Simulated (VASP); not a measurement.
# Au (P6_3/mmc) in VASP: a series of runs, part 2 of 3

VASP 6.6.1.

## (4) Electric field gradients, LDA (equal xx and yy strain of -1 %)

Input file INCAR:

```
ALGO = Normal
EDIFF = 1E-8
ENCUT = 400
GGA_COMPAT = F
ISIF = 2
ISMEAR = -1
LASPH = T
LCHARG = F
LEFG = T
LREAL = F
LWAVE = F
NBANDS = 18
NELM = 120
PREC = Accurate
SIGMA = 0.03
```

Input file KPOINTS:

```
k-points
0
Gamma
  14 14 8
```

Input file POSCAR:

```
Au
1.0
    2.8709984263      0.0000000000      0.0000000000
   -1.4354992132      2.4863575715      0.0000000000
    0.0000000000      0.0000000000      4.8800000000
Au
2
Direct
    0.3333333333      0.6666666667      0.7500000000
    0.6666666667      0.3333333333      0.2500000000
```

Potentials or basis: VASP PAW LDA potentials, release 64 (Au).

Launch:

```console
cat potpaw_LDA.64/Au/POTCAR > POTCAR
mpirun -np 1 vasp_std > vasp.out
```

OUTCAR:

```text
EDIFF = 1E-8
   ENCUT = 400
   ISIF = 2
   ISMEAR = -1
   LASPH = T
   LREAL = F
   NELM = 120
   PREC = Accurate

 ion  position               nearest neighbor table
   1  0.333  0.667  0.750-   2 2.95   2 2.95   2 2.95   2 2.95   2 2.95   2 2.95
   2  0.667  0.333  0.250-   1 2.95   1 2.95   1 2.95   1 2.95   1 2.95   1 2.95

  LATTYP: Found a hexagonal cell.
 ALAT       =     2.8709984263
 C/A-ratio  =     1.6997571142

  Lattice vectors:

 A1 = (   2.8709984263,   0.0000000000,   0.0000000000)
 A2 = (  -1.4354992132,   2.4863575715,   0.0000000000)
 A3 = (   0.0000000000,   0.0000000000,   4.8800000000)

Analysis of symmetry for initial positions (statically):
=====================================================================
 Subroutine PRICEL returns:
 Original cell was already a primitive cell.

 Routine SETGRP: Setting up the symmetry group for a
 hexagonal supercell.

 Subroutine GETGRP returns: Found 24 space group operations
 (whereof 12 operations were pure point group operations)
 out of a pool of 24 trial point group operations.

The static configuration has the point symmetry D_3d.
 The point group associated with its full space group is D_6h.

Analysis of symmetry for dynamics (positions and initial velocities):
=====================================================================
 Subroutine PRICEL returns:
 Original cell was already a primitive cell.

 Routine SETGRP: Setting up the symmetry group for a
 hexagonal supercell.

 Subroutine GETGRP returns: Found 24 space group operations
 (whereof 12 operations were pure point group operations)
 out of a pool of 24 trial point group operations.

[... 152 lines left out ...]
 cond. band min:       8.9121695848   @ k =   0.2143   0.0714   0.2500
 fundamental gap:      0.0333731008
 Fermi energy:         8.9045848112

 k-point     1 :       0.0000    0.0000    0.0000
  band No.  band energies     occupation
      1      -0.7691      2.00000
      2       1.6298      2.00000
      3       4.0834      2.00000
      4       4.4177      2.00000
      5       4.4177      2.00000
      6       4.7052      2.00000
[... 481 lines left out ...]
      5       4.2463      2.00000
      6       4.3645      2.00000
[... 10 lines left out ...]
     17      19.8322      0.00000
     18      20.0406      0.00000

 [... further k-points ...]
[... 5 lines left out ...]
  --------------------------------------------------------------------------------------
  -------------------------------------------------------------------------------------
  Total       -1.6077611     -1.6077611     -1.6820063      0.0000000      0.0000000      0.0000000
  in kB      -73.9461796    -73.9461796    -77.3609560      0.0000000      0.0000000      0.0000000
  external PRESSURE =     -75.0844384 kB  Pullay stress =       0.0000000 kB

 VOLUME and BASIS-vectors are now :
 -----------------------------------------------------------------------------
  energy-cutoff  :      400.00
  volume of cell :       34.84
      direct lattice vectors                 reciprocal lattice vectors
     2.870998426  0.000000000  0.000000000     0.348310884  0.201097383  0.000000000
    -1.435499213  2.486357572  0.000000000     0.000000000  0.402194765  0.000000000
     0.000000000  0.000000000  4.880000000     0.000000000  0.000000000  0.204918033

 POSITION                                       TOTAL-FORCE (eV/Angst)
 -----------------------------------------------------------------------------------
     -0.00000      1.65757      3.66000         0.000000     -0.000000      0.000000
      1.43550      0.82879      1.22000        -0.000000      0.000000      0.000000
 -----------------------------------------------------------------------------------
    total drift:                                0.000000     -0.000000      0.000000

  FREE ENERGIE OF THE ION-ELECTRON SYSTEM (eV)
  ---------------------------------------------------
  free  energy   TOTEN  =        -8.8276783126 eV

  energy  without entropy=       -8.8236703829  energy(sigma->0) =       -8.82567435

 Electric field gradients (V/A^2)
---------------------------------------------------------------------
 ion       V_xx      V_yy      V_zz      V_xy      V_xz      V_yz
---------------------------------------------------------------------
   1     -14.172   -14.173    28.344    -0.001     0.000    -0.000
   2     -14.172   -14.173    28.344    -0.001    -0.000     0.000
---------------------------------------------------------------------

 Electric field gradients after diagonalization (V/A^2)
 (convention: |V_zz| > |V_xx| > |V_yy|)
----------------------------------------------------------------------
 ion       V_xx      V_yy      V_zz     asymmetry (V_yy - V_xx)/ V_zz
----------------------------------------------------------------------
   1     -14.173   -14.171    28.344       0.000
   2     -14.173   -14.171    28.344       0.000
----------------------------------------------------------------------

           NMR quadrupolar parameters

 Cq : quadrupolar parameter    Cq=e*Q*V_zz/h
 eta: asymmetry parameters     (V_yy - V_xx)/ V_zz
 Q  : nuclear electric quadrupole moment in mb (millibarn)
----------------------------------------------------------------------
 ion       Cq(MHz)       eta       Q (mb)
----------------------------------------------------------------------
   1       0.069       0.000       1.000
   2       0.069       0.000       1.000
----------------------------------------------------------------------
```

OSZICAR:

```text
N       E                     dE             d eps       ncg     rms          rms(c)
DAV:   1     0.102042483221E+03    0.10204E+03   -0.10047E+04  4336   0.960E+02
DAV:   2    -0.779271208317E+01   -0.10984E+03   -0.10433E+03  4566   0.230E+02
DAV:   3    -0.948967068656E+01   -0.16970E+01   -0.16886E+01  5146   0.290E+01
DAV:   4    -0.949633937211E+01   -0.66687E-02   -0.66681E-02  4758   0.195E+00
DAV:   5    -0.949639885961E+01   -0.59488E-04   -0.59488E-04  4818   0.192E-01    0.127E+01
DAV:   6    -0.887304293184E+01    0.62336E+00   -0.11997E+00  4438   0.992E+00    0.802E+00
DAV:   7    -0.883351249433E+01    0.39530E-01   -0.87093E-02  4828   0.262E+00    0.352E+00
DAV:   8    -0.882768851956E+01    0.58240E-02   -0.82947E-03  4530   0.795E-01    0.369E-01
DAV:   9    -0.882767520311E+01    0.13316E-04   -0.50288E-05  4734   0.642E-02    0.119E-02
DAV:  10    -0.882767827773E+01   -0.30746E-05   -0.14906E-06  4874   0.109E-02    0.182E-03
DAV:  11    -0.882767831223E+01   -0.34496E-07   -0.17106E-07  4948   0.322E-03    0.959E-04
DAV:  12    -0.882767831261E+01   -0.38017E-09   -0.30659E-09  2678   0.485E-04
   1 F= -.88276783E+01 E0= -.88256743E+01  d E =-.400793E-02
```

It took 30 s on 1 thread of Intel Xeon 8481C, shared host; peak memory 0.16 GiB.

What came out:

- Free energy: -8.8277 eV
- Pressure: -7.5 GPa
- Band gap on the k mesh: zero (bands 11 and 12 overlap by 6.46 eV)
- Largest electric field gradient by atom: Au +28.3 V/Å²

Stress tensor (GPa, compression positive):
```
-7.39  0.00  0.00
 0.00 -7.39  0.00
 0.00  0.00 -7.74
```

Electric field gradients, principal values (V/Å²):
```
atom    least   middle  greatest (by size)
1 Au  -14.171  -14.173              28.344
2 Au  -14.171  -14.173              28.344
```

Caveat: the cell differs from its parent crystal (equal xx and yy strain of -1 %); the cell stands under tension; without QUAD_EFG the Cq values of the log hold for a quadrupole moment of 1 mb, not for the nuclei; spin-orbit coupling is left out, which moves the levels of the heavy elements.

## (5) Electric field gradients, LDA (zz strain of -2 %)

Input file INCAR:

```
SYSTEM = Au
PREC     = Accurate       ! precision mode
ENCUT    = 400            ! plane-wave cutoff, eV
EDIFF    = 1E-8           ! SCF threshold, eV
ISMEAR   = -1             ! smearing method
SIGMA    = 0.03           ! smearing width, eV
LREAL    = .FALSE.        ! projectors in reciprocal space
LASPH    = .TRUE.         ! aspherical terms in the spheres
NELM     = 120            ! most SCF steps
ALGO     = Normal         ! electronic algorithm
ISIF     = 2              ! what is computed and relaxed
LWAVE    = .FALSE.        ! write WAVECAR
LCHARG   = .FALSE.        ! write CHGCAR
LEFG     = .TRUE.       
NBANDS   = 18             ! bands
GGA_COMPAT= .FALSE.
```

Input file KPOINTS:

```
Automatic mesh
0
G
  14 14 8
  0 0 0
```

Input file POSCAR:

```
Au
1.0
    2.8999984104      0.0000000000      0.0000000000
   -1.4499992052      2.5114722944      0.0000000000
    0.0000000000      0.0000000000      4.7824000000
Au
2
Direct
    0.3333333333      0.6666666667      0.7500000000
    0.6666666667      0.3333333333      0.2500000000
```

Potentials or basis: VASP PAW LDA potentials, release 64 (Au).

Launch:

```console
cat potpaw_LDA.64/Au/POTCAR > POTCAR
mpirun -np 1 vasp_std > vasp.out
```

OUTCAR:

```text
SYSTEM = Au
   PREC = Accurate
   ENCUT = 400
   EDIFF = 1E-8
   ISMEAR = -1
   LREAL = .FALSE.
   LASPH = .TRUE.
   NELM = 120
   ISIF = 2

 ion  position               nearest neighbor table
   1  0.333  0.667  0.750-   2 2.92   2 2.92   2 2.92   2 2.92   2 2.92   2 2.92
   2  0.667  0.333  0.250-   1 2.92   1 2.92   1 2.92   1 2.92   1 2.92   1 2.92

  LATTYP: Found a hexagonal cell.
 ALAT       =     2.8999984104
 C/A-ratio  =     1.6491043522

  Lattice vectors:

 A1 = (   2.8999984104,   0.0000000000,   0.0000000000)
 A2 = (  -1.4499992052,   2.5114722944,   0.0000000000)
 A3 = (   0.0000000000,   0.0000000000,   4.7824000000)

Analysis of symmetry for initial positions (statically):
=====================================================================
 Subroutine PRICEL returns:
 Original cell was already a primitive cell.

 Routine SETGRP: Setting up the symmetry group for a
 hexagonal supercell.

 Subroutine GETGRP returns: Found 24 space group operations
 (whereof 12 operations were pure point group operations)
 out of a pool of 24 trial point group operations.

The static configuration has the point symmetry D_3d.
 The point group associated with its full space group is D_6h.

Analysis of symmetry for dynamics (positions and initial velocities):
=====================================================================
 Subroutine PRICEL returns:
 Original cell was already a primitive cell.

 Routine SETGRP: Setting up the symmetry group for a
 hexagonal supercell.

 Subroutine GETGRP returns: Found 24 space group operations
 (whereof 12 operations were pure point group operations)
 out of a pool of 24 trial point group operations.

The dynamic configuration has the point symmetry D_3d.
 The point group associated with its full space group is D_6h.

 Subroutine INISYM returns: Found 24 space group operations
 (whereof 12 operations are pure point group operations),
 and found     1 'primitive' translations

----------------------------------------------------------------------------------------

                                     Primitive cell

  volume of cell :      34.8315

  direct lattice vectors                    reciprocal lattice vectors
     2.899998410  0.000000000  0.000000000     0.344827775  0.199086409  0.000000000
    -1.449999205  2.511472294  0.000000000     0.000000000  0.398172818  0.000000000
     0.000000000  0.000000000  4.782400000     0.000000000  0.000000000  0.209100033

  length of vectors
     2.899998410  2.899998410  4.782400000     0.398172818  0.398172818  0.209100033

  position of ions in fractional coordinates (direct lattice)
     0.333333333  0.666666667  0.750000000
     0.666666667  0.333333333  0.250000000

  ion indices of the primitive-cell ions
   primitive index   ion index
                 1           1
                 2           2

----------------------------------------------------------------------------------------

 KPOINTS: Automatic mesh

Automatic generation of k-mesh.
 Grid dimensions read from file:
[... 67 lines left out ...]
   EDIFFG = 0.1E-06   stopping-criterion for IOM
   NSW    =      0    number of steps for IOM
   IBRION =     -1    ionic relax: 0-MD 1-quasi-New 2-CG
   NFREE  =      0    steps in history (QN), initial steepest desc. (CG)
   ISIF   =      2    stress and relaxation
   ISYM   =      2    0-nonsym 1-usesym 2-fastsym
   POTIM  = 0.5000    time-step for ionic-motion
   TEBEG  =    0.0;   TEEND  =   0.0 temperature during run
   PSTRESS=    0.0 pullay stress
   NELECT =      22.0000    total number of electrons
   NUPDOWN=      -1.0000    fix difference up-down
   EMIN   =  10.00;   EMAX   =-10.00  energy-range for DOS
   EFERMI =   0.00;   METHOD = LEGACY
   ISMEAR =    -1;   SIGMA  =   0.03  broadening in eV -4-tet -1-fermi 0-gaus
   EFERMI_NEDOS =   21; number of points for ismear=-14 and -15
   IALGO  =     38    algorithm
   IMIX   =      4    mixing-type and parameters
     AMIX     =   0.40;   BMIX     =  1.00
     AMIX_MAG =   1.60;   BMIX_MAG =  1.00
  volume/ion in A,a.u.               =      17.42       117.53
  Fermi-wavevector in a.u.,A,eV,Ry     =   1.404618  2.654344 26.843656  1.972953
  Thomas-Fermi vector in A             =   2.527162
   LORBIT       =      0    0 simple, 1 ext, 2 COOP (PROOUT), +10 PAW based schemes
   GGA     = CA    functional components
   LHFCALC =     F    Hartree Fock is set to
   AEXX    =    0.0000 exact exchange contribution
   IVDW    =     0    specifies the selected vdW correction
   LEPSILON=     F    determine dielectric tensor
   LRPA    =     F    only Hartree local field effects (RPA)
 non-spin polarized calculation
  energy-cutoff  :      400.00
  volume of cell :       34.83
 maximum number of plane-waves:       652
 NGX is ok and might be reduce to    20

 number of electron      22.0000001 magnetization

 Free energy of the ion-electron system (eV)
  ---------------------------------------------------
  ext. energy  EPLUGINS =         0.00000000
  ---------------------------------------------------
  free energy    TOTEN  =        -8.82753380 eV

  energy without entropy =       -8.82435835  energy(sigma->0) =       -8.82594607

 E-fermi :   8.8402     XC(G=0): -12.8577

 val. band max:        8.8266915034   @ k =   0.5000  -0.0000   0.3750
 cond. band min:       8.8461643255   @ k =   0.4286   0.0714   0.1250
 fundamental gap:      0.0194728221
 Fermi energy:         8.8401800908

 k-point     1 :       0.0000    0.0000    0.0000
  band No.  band energies     occupation
      1      -0.7664      2.00000
      2       1.7303      2.00000
      3       4.2565      2.00000
      4       4.4378      2.00000
      5       4.4378      2.00000
      6       4.7621      2.00000
[... 481 lines left out ...]
      5       4.2350      2.00000
      6       4.3819      2.00000
[... 10 lines left out ...]
     17      19.8608      0.00000
     18      20.1387      0.00000

 [... further k-points ...]
[... 5 lines left out ...]
  --------------------------------------------------------------------------------------
  -------------------------------------------------------------------------------------
  Total       -1.7483516     -1.7483516     -1.4905798      0.0000000     -0.0000000      0.0000000
  in kB      -80.4205994    -80.4205994    -68.5636243      0.0000000     -0.0000000      0.0000000
  external PRESSURE =     -76.4682744 kB  Pullay stress =       0.0000000 kB

 VOLUME and BASIS-vectors are now :
 -----------------------------------------------------------------------------
  energy-cutoff  :      400.00
  volume of cell :       34.83
      direct lattice vectors                 reciprocal lattice vectors
     2.899998410  0.000000000  0.000000000     0.344827775  0.199086409  0.000000000
    -1.449999205  2.511472294  0.000000000     0.000000000  0.398172818  0.000000000
     0.000000000  0.000000000  4.782400000     0.000000000  0.000000000  0.209100033

 POSITION                                       TOTAL-FORCE (eV/Angst)
 -----------------------------------------------------------------------------------
     -0.00000      1.67431      3.58680         0.000000     -0.000000      0.000000
      1.45000      0.83716      1.19560        -0.000000      0.000000      0.000000
 -----------------------------------------------------------------------------------
    total drift:                               -0.000000      0.000000     -0.000000

  FREE ENERGIE OF THE ION-ELECTRON SYSTEM (eV)
  ---------------------------------------------------
  free  energy   TOTEN  =        -8.8275338033 eV

  energy  without entropy=       -8.8243583457  energy(sigma->0) =       -8.82594607

 Electric field gradients (V/A^2)
---------------------------------------------------------------------
 ion       V_xx      V_yy      V_zz      V_xy      V_xz      V_yz
---------------------------------------------------------------------
   1      -3.367    -3.367     6.734    -0.000     0.000    -0.000
   2      -3.367    -3.367     6.734    -0.000    -0.000     0.000
---------------------------------------------------------------------

 Electric field gradients after diagonalization (V/A^2)
 (convention: |V_zz| > |V_xx| > |V_yy|)
----------------------------------------------------------------------
 ion       V_xx      V_yy      V_zz     asymmetry (V_yy - V_xx)/ V_zz
----------------------------------------------------------------------
   1      -3.367    -3.366     6.734       0.000
   2      -3.367    -3.366     6.734       0.000
----------------------------------------------------------------------

           NMR quadrupolar parameters

 Cq : quadrupolar parameter    Cq=e*Q*V_zz/h
 eta: asymmetry parameters     (V_yy - V_xx)/ V_zz
 Q  : nuclear electric quadrupole moment in mb (millibarn)
----------------------------------------------------------------------
 ion       Cq(MHz)       eta       Q (mb)
----------------------------------------------------------------------
   1       0.016       0.000       1.000
   2       0.016       0.000       1.000
----------------------------------------------------------------------
```

Wall time 30 s (1 thread of Intel Xeon 8481C, shared host); peak memory 0.16 GiB.

What came out:

- Free energy: -8.8275 eV
- Pressure: -7.6 GPa
- Band gap on the k mesh: zero (bands 11 and 12 overlap by 6.36 eV)
- Largest electric field gradient by atom: Au +6.7 V/Å²

Stress tensor (GPa, compression positive):
```
-8.04  0.00  0.00
 0.00 -8.04  0.00
 0.00  0.00 -6.86
```

Electric field gradients, principal values (V/Å²):
```tsv
atom	least	middle	greatest (by size)
1 Au	-3.366	-3.367	6.734
2 Au	-3.366	-3.367	6.734
```

Caveat: the cell differs from its parent crystal (zz strain of -2 %); the cell stands under tension; without QUAD_EFG the Cq values of the log hold for a quadrupole moment of 1 mb, not for the nuclei; spin-orbit coupling is left out, which moves the levels of the heavy elements.

(Part 2 of 3 ends here.)

The gap in the log of VASP goes by the Fermi energy; the results here count the filled bands.